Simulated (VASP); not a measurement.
Wanted: the native input for a VASP 6.6.1 run.

* Task: single point
* Functional: PBE
* Potentials or basis: VASP PAW PBE potentials, release 64 (Ga_d, P)
* Cutoff: 500 eV
* k mesh: 8 × 8 × 8
* Occupations: gaussian, width 0.02 eV
* Spin: no spin polarisation
* Dipole correction: no
* Further INCAR settings: ALGO = Normal; EDIFF = 1e-06; NBANDS = 16

The structure of GaP lies in POSCAR:

```
GaP
1.0
    0.0000000000      2.7529801815      2.7529801815
    2.7529801815      0.0000000000      2.7529801815
    2.7529801815      2.7529801815      0.0000000000
Ga P
1 1
Direct
    0.0000000000      0.0000000000      0.0000000000
    0.2500000000      0.2500000000      0.2500000000
```

The input as run:

INCAR

```
PREC = Accurate
ENCUT = 500
EDIFF = 1E-6
ISMEAR = 0
SIGMA = 0.02
LREAL = F
LASPH = T
NELM = 120
ALGO = Normal
ISIF = 2
LWAVE = F
LCHARG = F
GGA = PE
NBANDS = 16
GGA_COMPAT = F
```

KPOINTS

```
regular mesh
0
Gamma
  8 8 8
```

Potentials or basis: VASP PAW PBE potentials, release 64 (Ga_d, P).

Run with:

```sh
$ cat potpaw_PBE.64/Ga_d/POTCAR potpaw_PBE.64/P/POTCAR > POTCAR
$ mpirun -np 1 vasp_std > vasp.out
```

It gave:

```
Pressure               : -0.1 GPa
Band gap on the k mesh : 1.58 eV
```

It took 14 s on 1 thread of Intel Xeon 8481C (shared host), peak memory 0.16 GiB.
